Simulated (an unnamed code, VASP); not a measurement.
# Fe: VASP beside the unnamed code

File INCAR:

```
SYSTEM = Fe
ALGO = Normal ; EDIFF = 1E-7
EDIFFG = -0.01 ; ENCUT = 600
GGA_COMPAT = .FALSE. ; IBRION = 2
ISIF = 3 ; ISMEAR = -1
LASPH = .TRUE. ; LCHARG = .FALSE.
LREAL = .FALSE. ; LWAVE = .FALSE.
NELM = 120 ; NELMIN = 4
NSW = 80 ; PREC = Accurate
SIGMA = 0.1
```

The input KPOINTS:

```
k-points
0
G
  11 11 11
  0 0 0
```

The input POSCAR:

```
Fe
1.0
    0.0000000000      2.5145090540      2.5145090540
    2.5145090540      0.0000000000      2.5145090540
    2.5145090540      2.5145090540      0.0000000000
Fe
2
Direct
    0.1250000000      0.1250000000      0.1250000000
    0.8750000000      0.8750000000      0.8750000000
```

Input for the unnamed code:

```yaml
crystal:
  lattice:
    - [0.0, 2.514509054, 2.514509054]
    - [2.514509054, 0.0, 2.514509054]
    - [2.514509054, 2.514509054, 0.0]
  atoms:
    - { symbol: Fe, position: [0.125, 0.125, 0.125] }
    - { symbol: Fe, position: [0.875, 0.875, 0.875] }
hamiltonian:
  xc: lda
  pseudopotentials:
    kind: paw
    paw:
      Fe: "pseudopotentials/Fe.paw"
basis:
  ecutwfc: 420
  fft_grid_basis: typed
kpoints:
  mp_grid: { grid: [11, 11, 11], shift: [0, 0, 0] }
magnetization:
  spin_polarized: false
scf:
  occupations: { method: fermi_dirac, width: 0.1 }
relax:
  max_steps: 60
  f_tol: 0.01
  cell: {}
```

Alike in both runs: task relaxation of cell and atoms; functional LDA; k mesh 11 × 11 × 11; occupations fermi-dirac, width 0.1 eV; no spin polarisation.

|  | VASP | unnamed code |
| --- | --- | --- |
| version | VASP 6.6.1 | unnamed code |
| potentials or method | VASP PAW LDA potentials, release 64 (Fe_sv), cutoff 600 eV | plane waves (420 eV) with PAW, scalar-relativistic |
| valence electrons in the cell | 32 | 32 |

```csv
,VASP,unnamed code,unnamed code less VASP
relaxed volume (Å³/atom),13.37,13.45,+0.077
relaxed cell length with the largest relative difference (Å),3.357,3.363,+0.0064
```

LDA's correlation is that of Perdew and Zunger in VASP and of Perdew and Wang (1992) in the unnamed code.

Noted on VASP's run: the volume moved by over 15 %.

Cost of the runs:

|  | VASP | unnamed code |
| --- | --- | --- |
| wall time | not given | 5 s |
| run on | 1 core | 2 threads |
| processor | AMD EPYC 9R45 (Zen 5) | Arm Neoverse V1 |
| launch command | `mpirun -np 1 vasp_std > vasp.out` | not recorded |

Each run was timed once on a shared host, so it is rough. The unnamed code's time covers its whole relaxation, of 5 steps. The unnamed code was a development build. These times show the scale of the cost.
